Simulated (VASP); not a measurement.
# TiCo in VASP: further runs, part 2 of 3

VASP 6.6.1.

## 3. Single point, PBE

INCAR reads:

```
SYSTEM = TiCo
ALGO = Normal
EDIFF = 1E-6
ENCUT = 400
GGA = PE
GGA_COMPAT = .FALSE.
ISIF = 2
ISMEAR = -1
ISYM = -1
LASPH = .TRUE.
LCHARG = .FALSE.
LREAL = Auto
LWAVE = .FALSE.
NBANDS = 98
NELM = 120
PREC = Accurate
SIGMA = 0.2396
```

KPOINTS reads:

```
explicit points
1
Reciprocal
  0.25000000   0.25000000   0.25000000 1
```

POSCAR reads:

```
TiCo
1.0
    6.2119360000     -0.0237870000      0.0571590000
   -0.0237870000      6.3309150000     -0.1234120000
    0.0571590000     -0.1234120000      6.2827850000
Ti Co
8 8
Direct
   -0.0505037382      0.3370517885      0.8521744702
    0.2526360525      0.5357283626      0.2960755277
    0.1675155940     -0.0570926387      0.1873858583
    0.1462465169      0.2193995772      0.4964372067
    0.4664244839      0.4241760217      0.8230520468
    0.6650572808      0.8615653613      0.2759808740
    0.6540123271      0.7918300024      0.8841396982
    0.7745908021      0.0602420277      0.5693851936
    0.3693400438      0.8414408968      0.5450872179
    0.8388030180      0.6299406969      0.0775159582
    0.9509165126      0.6656817188      0.4227864992
    0.5661233862      0.1859749928      0.2636250483
    0.3605304683      0.1055283467      0.8569430441
    0.8686778881      0.2442142826      0.2115971203
    0.1652764395      0.7168050652      0.9362826057
    0.6881738358      0.4444357924      0.5120623070
```

Potentials or basis: VASP PAW PBE potentials, release 64 (Ti_sv, Co).

Launch:

```bash
$ cat potpaw_PBE.64/Ti_sv/POTCAR potpaw_PBE.64/Co/POTCAR > POTCAR
$ mpirun -np 1 vasp_std > vasp.out
```

OUTCAR:

```text
SYSTEM = TiCo
   EDIFF = 1E-6
   ENCUT = 400
   GGA = PE
   ISIF = 2
   ISMEAR = -1
   ISYM = -1
   LASPH = .TRUE.
   LREAL = Auto
   NELM = 120
   PREC = Accurate

 ion  position               nearest neighbor table
   1  0.949  0.337  0.852-  10 2.39  14 2.40   4 2.61   8 2.68  15 2.78  16 2.82  13 2.96
   2  0.253  0.536  0.296-  11 2.18   4 2.49   9 2.55  15 2.64   3 2.75  12 2.96  10 3.01
   3  0.168  0.943  0.187-  15 2.09   4 2.57  13 2.62  14 2.67  11 2.68   9 2.70   2 2.75  10 2.91
                            12 2.94
   4  0.146  0.219  0.496-   2 2.49  14 2.52   8 2.55   3 2.57   1 2.61  13 2.77   9 2.80  12 2.97

   5  0.466  0.424  0.823-  13 2.13  16 2.38   7 2.61  15 2.71
   6  0.665  0.862  0.276-  12 2.15  10 2.17   8 2.30  11 2.39   9 2.48   7 2.49  14 2.76
   7  0.654  0.792  0.884-  10 2.00   6 2.49   5 2.61  13 2.72   8 2.75   9 2.82
   8  0.775  0.060  0.569-   6 2.30  12 2.50  16 2.54   4 2.55  14 2.63   1 2.68   7 2.75  11 2.85
                             9 2.87
   9  0.369  0.841  0.545-   6 2.48  13 2.53   2 2.55   3 2.70   4 2.80   7 2.82   8 2.87  15 2.88
                            11 2.92  12 3.09
  10  0.839  0.630  0.078-   7 2.00   6 2.17  15 2.27  11 2.29   1 2.39  14 2.62   3 2.91   2 3.01

[... 153 lines left out ...]
      3     -48.9539      2.00000
      4     -48.8955      2.00000
      5     -48.8162      2.00000
      6     -48.7231      2.00000
[... 88 lines left out ...]
     95       8.8987      0.02812
     96       8.9856      0.01966
 [bands above 96 left out]

------------------------ aborting loop because EDIFF is reached ----------------------------------------

  FORCE on cell =-STRESS in cart. coord.  units (eV):
  Direction    XX          YY          ZZ          XY          YZ          ZX
  --------------------------------------------------------------------------------------
  -------------------------------------------------------------------------------------
  Total       -4.2040315      3.1866626      3.7914479      4.2390128      3.1446151     -4.6780029
  in kB      -27.2733979     20.6732794     24.5967871     27.5003372     20.4004988    -30.3482586
  external PRESSURE =       5.9988895 kB  Pullay stress =       0.0000000 kB

 VOLUME and BASIS-vectors are now :
 -----------------------------------------------------------------------------
  energy-cutoff  :      400.00
  volume of cell :      246.97
      direct lattice vectors                 reciprocal lattice vectors
     6.211936000 -0.023787000  0.057159000     0.160995990  0.000576575 -0.001453370
    -0.023787000  6.330915000 -0.123412000     0.000576575  0.158017621  0.003098676
     0.057159000 -0.123412000  6.282785000    -0.001453370  0.003098676  0.159239173

 POSITION                                       TOTAL-FORCE (eV/Angst)
 -----------------------------------------------------------------------------------
      5.93890      2.00609      5.36671         0.150649      0.126336      0.627699
      1.57354      3.34910      1.80850         1.959947      0.119593     -1.287033
      1.02888      5.94236      1.07051        -0.343117      1.058268      0.106710
      0.93163      1.32425      3.10029         1.495531     -0.170361      0.442899
      2.93435      2.57275      5.14537        -0.307698      0.039491      0.097465
      4.12657      5.40462      1.66562        -1.516573     -0.868473      1.316219
[... 8 lines left out ...]
      1.06315      4.41855      5.80345         1.178506     -0.499226     -2.130982
      4.29359      2.73412      3.20166        -0.638171      0.203321      0.398328
 -----------------------------------------------------------------------------------
    total drift:                               -0.006014      0.006569     -0.003756

  FREE ENERGIE OF THE ION-ELECTRON SYSTEM (eV)
  ---------------------------------------------------
  free  energy   TOTEN  =      -113.6974803196 eV

  energy  without entropy=     -109.6121941319  energy(sigma->0) =     -111.65483723
```

stdout:

```text
POSCAR found type information on POSCAR TiCo
 POSCAR found :  2 types and      16 ions
 scaLAPACK will be used
 LDA part: xc-table for (Slater+PW92), standard interpolation
 POSCAR, INCAR and KPOINTS ok, starting setup
 FFT: planning ... GRIDC
 FFT: planning ... GRID_SOFT
 FFT: planning ... GRID
 WAVECAR not read
 entering main loop
```

Run time: 2.1 min. Hardware: 1 thread of AMD EPYC 7R43 (Zen 3), shared host; peak memory 0.22 GiB.

What came out:

| Quantity | Value |
| --- | --- |
| Free energy | -113.6975 eV |
| Pressure | 0.6 GPa |
| Largest force | 5.592 eV/Å |

Forces on the atoms (eV/Å):
```
Ti   0.151  0.126  0.628
Ti   1.960  0.120 -1.287
Ti  -0.343  1.058  0.107
Ti   1.496 -0.170  0.443
Ti  -0.308  0.039  0.097
Ti  -1.517 -0.868  1.316
Ti  -1.333  1.617 -3.254
Ti  -0.437  0.195  1.450
Co  -0.296 -0.032  0.414
Co   1.385 -3.407  0.502
Co   0.807  0.398  2.252
Co  -5.544  0.603 -0.419
Co  -0.433 -0.653  0.226
Co   3.873  1.270 -0.744
Co   1.179 -0.499 -2.131
Co  -0.638  0.203  0.398
```

Stress tensor (GPa, compression positive):
```
-2.73  2.75 -3.03
 2.75  2.07  2.04
-3.03  2.04  2.46
```

Caveat: atoms lie so close that the PAW spheres overlap strongly, which falsifies energies and pressures; the atoms stand as in a frame of molecular dynamics; the run has no spin polarisation. Spin polarisation is off, so any magnetic state and its effect on volume and gap are missing.

## 4. Single point, PBE

INCAR reads:

```
ALGO     = Normal         # electronic algorithm
EDIFF    = 1E-6           # SCF threshold, eV
ENCUT    = 400            # plane-wave cutoff, eV
GGA      = PE             # functional
GGA_COMPAT= False        
ISIF     = 2              # what is computed and relaxed
ISMEAR   = -1             # smearing method
ISYM     = -1           
LASPH    = True           # aspherical terms in the spheres
LCHARG   = False          # write CHGCAR
LREAL    = Auto         
LWAVE    = False          # write WAVECAR
NBANDS   = 98             # bands
NELM     = 120            # most SCF steps
PREC     = Accurate       # precision mode
SIGMA    = 0.2396         # smearing width, eV
```

KPOINTS is that of step 3.

POSCAR reads:

```
TiCo
1.0
    6.2119360000     -0.0237870000      0.0571590000
   -0.0237870000      6.3309150000     -0.1234120000
    0.0571590000     -0.1234120000      6.2827850000
Ti Co
8 8
Direct
    0.0225479776      0.3085122457      0.8801936233
    0.2023862297      0.5719308824      0.2562363569
    0.0263335217     -0.0348885982      0.1315095345
    0.2598692217      0.2088089417      0.4800112791
    0.5611851783      0.5390560689      0.8982857449
    0.5760087215      0.9405210220      0.1230927841
    0.7542498483      0.8175725691      0.6589480778
    0.7009361757      0.2208116602      0.5483962921
    0.3045430395      0.8314001747      0.4456104073
    0.8235213810      0.6419346694      0.0945185587
    0.9379701851      0.6824282155      0.4816592312
    0.4576861324      0.2788800838      0.1094798353
    0.2762866344      0.0291471723      0.8012287295
    0.9238913912      0.3155191521      0.3321097478
    0.1929294824      0.6573199841      0.8815247566
    0.5652882601      0.5389574088      0.3555815614
```

Launch:

```bash
$ cat potpaw_PBE.64/Ti_sv/POTCAR potpaw_PBE.64/Co/POTCAR > POTCAR
$ mpirun -np 1 vasp_std > vasp.out
```

It took 2.1 min on 1 thread of AMD EPYC 7R43 (Zen 3), shared host; peak memory 0.21 GiB.

Results (log left out):

```
Free energy   : -115.5185 eV
Pressure      : -0.7 GPa
Largest force : 4.891 eV/Å
```

Forces on the atoms (eV/Å):
```
Ti  -0.042  0.730  0.430
Ti   1.177 -0.949 -2.380
Ti   1.463 -0.465  0.577
Ti  -0.032 -0.358 -0.096
Ti  -1.791 -1.094 -1.121
Ti  -1.330 -0.139  0.711
Ti  -2.770  2.360  3.267
Ti  -1.361  0.205  0.673
Co   1.009  1.498  1.685
Co   1.390 -0.191  0.333
Co   2.200 -1.911 -2.024
Co  -0.888 -1.232 -0.440
Co   0.439 -0.004  0.361
Co   0.252  0.415 -2.125
Co  -0.353  0.887 -0.913
Co   0.637  0.248  1.063
```

Stress tensor (GPa, compression positive):
```
-0.67 -1.37 -4.74
-1.37  2.22  2.85
-4.74  2.85 -3.55
```

Levels at points of the mesh, in eV from the Fermi level:
```csv
k point,band 80,band 81,band 82,band 83,band 84,band 85,band 86,band 87,band 88,band 89
"(0.25, 0.25, 0.25)",-0.36,-0.29,-0.24,-0.18,-0.12,0.04,0.16,0.19,0.38,0.42
```

Caveat: atoms lie so close that the PAW spheres overlap strongly, which falsifies energies and pressures; the atoms stand as in a frame of molecular dynamics; the run has no spin polarisation. Spin polarisation is off, so any magnetic state and its effect on volume and gap are missing.

## 5. Single point, PBE

INCAR reads:

```
SYSTEM = TiCo
  PREC = Accurate
  ENCUT = 400
  EDIFF = 1E-6
  ISMEAR = -1
  SIGMA = 0.1723
  LREAL = Auto
  LASPH = .True.
  NELM = 120
  ALGO = Normal
  ISIF = 2
  LWAVE = .False.
  LCHARG = .False.
  GGA = PE
  NBANDS = 98
  ISYM = -1
  GGA_COMPAT = .False.
```

KPOINTS is that of step 4.

POSCAR reads:

```
TiCo
1.0
    6.2119360000     -0.0237870000      0.0571590000
   -0.0237870000      6.3309150000     -0.1234120000
    0.0571590000     -0.1234120000      6.2827850000
Ti Co
8 8
Direct
    0.0071513255      0.4123586208      0.8708899381
    0.2537142685      0.6113800657      0.2240959356
    0.0695115607      0.9220251460      0.1864596283
    0.2164844666      0.2477916975      0.4714667832
    0.5446870865      0.5525163844      0.7947022511
    0.5869874347      0.8862001129      0.1819427393
    0.8338058798      0.8522569468      0.6994501999
    0.6424123649      0.2117869185      0.6432106779
    0.4515664525      0.8597475985      0.5951978436
    0.8203430574      0.6258265924      0.0635064741
    0.9699504662      0.5455377694      0.5322256783
    0.3712968580      0.3030353651      0.0875449730
    0.2254521812      0.0821412758      0.7854471541
    0.9122878824      0.1970967851      0.2804703082
    0.1852990232      0.7040965396      0.7926428256
    0.5881592170      0.5321095053      0.3970481412
```

Potentials or basis: VASP PAW PBE potentials, release 64 (Ti_sv, Co).

Launch:

```bash
$ cat potpaw_PBE.64/Ti_sv/POTCAR potpaw_PBE.64/Co/POTCAR > POTCAR
$ mpirun -np 1 vasp_std > vasp.out
```

OUTCAR:

```text
SYSTEM = TiCo
   PREC = Accurate
   ENCUT = 400
   EDIFF = 1E-6
   ISMEAR = -1
   LREAL = Auto
   LASPH = .True.
   NELM = 120
   ISIF = 2
   GGA = PE
   ISYM = -1

 ion  position               nearest neighbor table
   1  0.007  0.412  0.871-  10 2.12  15 2.21  11 2.34  13 2.54  12 2.77  14 3.01
   2  0.254  0.611  0.224-  12 2.22   3 2.31  16 2.43  11 2.64   6 2.71   4 2.83  15 2.84  10 2.90

   3  0.070  0.922  0.186-  14 2.06   2 2.31  10 2.53   4 2.84  15 2.87  13 2.90
   4  0.216  0.248  0.471-  14 2.27  13 2.27  11 2.45  12 2.62   2 2.83   3 2.84   8 2.89  16 2.96
                             9 3.00
[... 264 lines left out ...]
  Total       -5.9758740      2.7559666    -15.9515042     -7.1884319      5.1492192      0.3729226
  in kB      -38.7681185     17.8791654   -103.4844106    -46.6345139     33.4052458      2.4193127
  external PRESSURE =     -41.4577879 kB  Pullay stress =       0.0000000 kB

 VOLUME and BASIS-vectors are now :
 -----------------------------------------------------------------------------
  energy-cutoff  :      400.00
  volume of cell :      246.97
      direct lattice vectors                 reciprocal lattice vectors
     6.211936000 -0.023787000  0.057159000     0.160995990  0.000576575 -0.001453370
    -0.023787000  6.330915000 -0.123412000     0.000576575  0.158017621  0.003098676
     0.057159000 -0.123412000  6.282785000    -0.001453370  0.003098676  0.159239173

 POSITION                                       TOTAL-FORCE (eV/Angst)
 -----------------------------------------------------------------------------------
      0.08439      2.50296      5.42113         0.566712     -2.533507     -0.024415
      1.57432      3.83690      1.34700         0.333114     -1.769900      0.869863
      0.42053      5.81260      1.06167        -0.153045     -0.064130     -1.396085
      1.36584      1.50541      2.94392         0.697973      0.160537      0.530707
      3.41584      3.38690      4.95589        -1.455491      0.140786      0.766324
      3.63565      5.57404      1.06729        -0.082053      1.495807      0.820502
[... 8 lines left out ...]
      1.17962      4.35535      4.90370         0.914636      1.404985      0.879777
      3.66364      3.30575      2.46252         0.787464     -0.473710     -0.488978
 -----------------------------------------------------------------------------------
    total drift:                                0.001872     -0.002215      0.004337

  FREE ENERGIE OF THE ION-ELECTRON SYSTEM (eV)
  ---------------------------------------------------
  free  energy   TOTEN  =      -115.9005011581 eV

  energy  without entropy=     -113.9946882664  energy(sigma->0) =     -114.94759471
```

OSZICAR:

```text
N       E                     dE             d eps       ncg     rms          rms(c)
DAV:   1     0.191789552826E+04    0.19179E+04   -0.67618E+04   196   0.184E+03
DAV:   2     0.155640864001E+03   -0.17623E+04   -0.17344E+04   196   0.567E+02
DAV:   3    -0.785738650103E+02   -0.23421E+03   -0.22527E+03   236   0.210E+02
[... 28 lines left out ...]
DAV:  32    -0.115900496782E+03   -0.14819E-05   -0.15202E-05   128   0.534E-03    0.167E-03
DAV:  33    -0.115900498095E+03   -0.13137E-05   -0.13006E-05   128   0.312E-03    0.551E-04
DAV:  34    -0.115900499255E+03   -0.11594E-05   -0.11454E-05   128   0.240E-03    0.572E-04
DAV:  35    -0.115900500279E+03   -0.10245E-05   -0.99949E-06   128   0.165E-03    0.424E-04
DAV:  36    -0.115900501158E+03   -0.87905E-06   -0.87581E-06   104   0.156E-03
   1 F= -.11590050E+03 E0= -.11494759E+03  d E =-.190581E+01
```

Run time: 2.3 min. Hardware: 1 thread of AMD EPYC 7R43 (Zen 3), shared host; peak memory 0.21 GiB.

Results:

* Free energy: -115.9005 eV
* Pressure: -4.1 GPa
* Largest force: 2.596 eV/Å

Forces in eV/Å, atoms in the order of the input:
```
Ti   0.567 -2.534 -0.024
Ti   0.333 -1.770  0.870
Ti  -0.153 -0.064 -1.396
Ti   0.698  0.161  0.531
Ti  -1.455  0.141  0.766
Ti  -0.082  1.496  0.821
Ti   0.876  0.293 -0.303
Ti   0.160 -0.842 -1.057
Co   0.256  0.268 -1.227
Co  -0.516  0.641  1.734
Co  -1.251 -0.126 -1.783
Co   0.185 -0.726 -0.310
Co   0.080  0.358  1.191
Co  -1.399  1.775 -0.203
Co   0.915  1.405  0.880
Co   0.787 -0.474 -0.489
```

Caveat: the atoms stand as in a frame of molecular dynamics; the run has no spin polarisation. Spin polarisation is off, so any magnetic state and its effect on volume and gap are missing.

[end of part 2 of 3]
